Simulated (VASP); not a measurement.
## Fe: single point with PBE

Fe:

```
Fe
1.0
     0.00000    1.79750    1.79750
     1.79750    0.00000    1.79750
     1.79750    1.79750    0.00000
Fe
1
Direct
  0.00000 0.00000 0.00000
```

```
Program                : VASP 6.6.1
Task                   : single point
Functional             : PBE
Potentials or basis    : VASP PAW PBE potentials, release 64 (Fe)
Cutoff                 : 600 eV
k mesh                 : 13 × 13 × 13
Occupations            : fermi-dirac, width 0.01 eV
Spin                   : no spin polarisation
Dipole correction      : no
Further INCAR settings : ALGO = Normal; EDIFF = 1e-06; NBANDS = 10
```

| Quantity | Value |
| --- | --- |
| Pressure | -26.8 GPa |
| Band gap on the k mesh | zero (band 4 reaches 6.46 eV, above the bottom of band 5 at 4.95 eV) |

Levels at points of the mesh, in eV from the Fermi level:
| k point | band 2 | band 3 | band 4 | band 5 | band 6 | band 7 |
| --- | --- | --- | --- | --- | --- | --- |
| (0.00, 0.00, 0.00) | -1.39 | -1.39 | -1.39 | -0.11 | -0.11 | 22.21 |

It took 12 s on 1 thread of AMD EPYC 7R43 64-Core Processor (Zen 3) (shared host), peak memory 0.09 GiB.

Caveat: the run has no spin polarisation. Spin polarisation is off, so any magnetic state and its effect on volume and gap are missing.
